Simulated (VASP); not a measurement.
Input of a VASP 6.6.1 run:

File INCAR:

```
SYSTEM = Nd2Y2Cl
ALGO = Normal
EDIFF = 1E-6
ENCUT = 500
GGA = PE
GGA_COMPAT = .FALSE.
ISIF = 2
ISMEAR = 0
LASPH = .TRUE.
LCHARG = .TRUE.
LELF = .TRUE.
LMAXMIX = 6
LREAL = .FALSE.
LVHAR = .TRUE.
LWAVE = .FALSE.
NBANDS = 34
NELM = 200
PREC = Accurate
SIGMA = 0.2
```

File KPOINTS:

```
k-points
0
G
  4 4 3
  0 0 0
```

Contents of POSCAR:

```
Nd2Y2Cl
1.0
    5.7472302875      0.0000000000      0.0000000000
   -2.8736151437      4.9772474303      0.0000000000
    0.0000000000      0.0000000000      6.4252876039
Nd Y Cl
2 2 1
Direct
    0.3333333333      0.6666666667      0.5000000000
    0.6666666667      0.3333333333      0.5000000000
    0.3333333333      0.6666666667      0.0000000000
    0.6666666667      0.3333333333      0.0000000000
    0.0000000000      0.0000000000      0.5000000000
```

Potentials or basis: VASP PAW PBE potentials, release 64 (Nd_3, Y_sv, Cl), 4f in core.

Command:

```bash
$ cat potpaw_PBE.64/Nd_3/POTCAR potpaw_PBE.64/Y_sv/POTCAR potpaw_PBE.64/Cl/POTCAR > POTCAR
$ mpirun -np 1 vasp_std > vasp.out
```

Estimate the band gap on the k mesh.

zero (an odd number of electrons rules out a gap without spin polarisation).

Predict the pressure.

0.3 GPa.

Stress tensor (GPa, compression positive):
```
0.18 0.00 0.00
0.00 0.18 0.00
0.00 0.00 0.45
```

Caveat: spin-orbit coupling is left out, which moves the levels of the heavy elements; the 4f electrons are frozen in the core, so they carry no moment and show no levels; an odd number of electrons without spin polarisation forces a metal; a magnetic or distorted state may lie lower; the run has no spin polarisation. Spin polarisation is off, so any magnetic state and its effect on volume and gap are missing.

Run time: the PBE single point behind this (5 atoms in its input) took 38 s of wall time on one MPI rank of Intel Xeon 6975P-C (Granite Rapids). The host was shared with other jobs, which can slow a run.
